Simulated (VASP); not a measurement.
Here is a VASP 6.6.1 calculation.

Contents of INCAR:

```
SYSTEM = MgSe
PREC     = Accurate       ! precision mode
ENCUT    = 520            ! plane-wave cutoff, eV
EDIFF    = 1E-6           ! SCF threshold, eV
ISMEAR   = 0              ! smearing method
SIGMA    = 0.02           ! smearing width, eV
LREAL    = .FALSE.        ! projectors in reciprocal space
LASPH    = .TRUE.         ! aspherical terms in the spheres
NELM     = 120            ! most SCF steps
ALGO     = Normal         ! electronic algorithm
ISIF     = 2              ! what is computed and relaxed
LWAVE    = .FALSE.        ! write WAVECAR
LCHARG   = .FALSE.        ! write CHGCAR
LDIPOL   = .TRUE.       
IDIPOL   = 3            
DIPOL    = 0.5 0.5 0.500
GGA      = PE             ! functional
IVDW     = 12             ! dispersion correction
NBANDS   = 11             ! bands
GGA_COMPAT= .FALSE.      
NELMDL   = -8
```

The input KPOINTS:

```
Automatic mesh
0
G
  6 6 1
  0 0 0
```

The input POSCAR:

```
MgSe
1.0
    3.8620000000      0.0000000000      0.0000000000
   -1.9310000000      3.3445901094      0.0000000000
    0.0000000000      0.0000000000     28.0000000000
Mg Se
1 1
Direct
    0.3333333333      0.6666666667      0.5178571429
    0.6666666667      0.3333333333      0.4821428571
```

Potentials or basis: VASP PAW PBE potentials, release 64 (Mg, Se).

Launch:

```bash
$ cat potpaw_PBE.64/Mg/POTCAR potpaw_PBE.64/Se/POTCAR > POTCAR
$ mpirun -np 1 vasp_std > vasp.out
```

(1) Estimate the dispersion energy per atom.

(2) Estimate the band gap on the k mesh.

Results:

(1) -0.152 eV.

(2) 1.04 eV.

The PBE+D3(BJ) single point behind this (2 atoms in its input) took 71 s (wall time) on one MPI rank of Intel Xeon 8481C. The host was shared with other jobs.
